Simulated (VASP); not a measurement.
Wanted: the native input for a VASP 6.6.1 run.

```
Task                   : single point
Functional             : PBE
Potentials or basis    : VASP PAW PBE potentials, release 64 (Cr_pv, Pd, N)
Cutoff                 : 600 eV
k mesh                 : 4 × 4 × 4
Occupations            : gaussian, width 0.15 eV
Spin                   : collinear spin, ferromagnetic start
Starting moments       : [3.0, 0.0, 0.0, 0.0] μB
Dipole correction      : no
Further INCAR settings : ALGO = Normal; EDIFF = 1e-06; NBANDS = 28
```

The structure of CrPdN2 lies in POSCAR:

```
CrPdN2
1.0
    4.3231964731     -0.0000000032      0.0000000000
   -2.1615982338      3.7439979729      0.0000000000
    0.0000000000      0.0000000000      3.9989741234
Cr Pd N
1 1 2
Direct
    0.6666666667      0.3333333333      0.5000000000
    0.0000000000      0.0000000000      0.5000000000
    0.3333333333      0.6666666667      0.1433999719
    0.3333333333      0.6666666667      0.8566000281
```

The cell was generated, and may not be a known phase.

The input as run:

INCAR

```
SYSTEM = CrPdN2
ALGO = Normal
EDIFF = 1E-6
ENCUT = 600
GGA = PE
GGA_COMPAT = .False.
ISIF = 2
ISMEAR = 0
ISPIN = 2
LASPH = .True.
LCHARG = .True.
LELF = .True.
LMAXMIX = 4
LORBIT = 11
LREAL = .False.
LVHAR = .True.
LWAVE = .False.
MAGMOM = 3 0 0 0
NBANDS = 28
NELM = 200
PREC = Accurate
SIGMA = 0.15
```

KPOINTS

```
k-points
0
Gamma
  4 4 4
  0 0 0
```

Potentials or basis: VASP PAW PBE potentials, release 64 (Cr_pv, Pd, N).

Command:

```console
$ cat potpaw_PBE.64/Cr_pv/POTCAR potpaw_PBE.64/Pd/POTCAR potpaw_PBE.64/N/POTCAR > POTCAR
$ mpirun -np 1 vasp_std > vasp.out
```

Results of the run:

* Pressure: 0.8 GPa
* Largest force: 0.945 eV/Å
* Net moment: 3.86 μB per cell
* Site moments: Cr +3.60; Pd -0.07; N +0.00 μB
* Valence electrons inside the program's atomic spheres: Cr 10.55; Pd 9.40; N 3.80

Caveat: the k points lie up to 0.42 Å⁻¹ apart; the standard files for N, O and F lose accuracy on very short bonds; an empty level that is flat over the whole mesh can mark a ghost state of the potentials, or a narrow d or f band; a cell with one magnetic atom can't hold antiferromagnetic order, which such compounds often take.

Wall time 100 s on 1 thread of Intel Xeon 8481C, with other jobs on the host, peak memory 0.25 GiB.
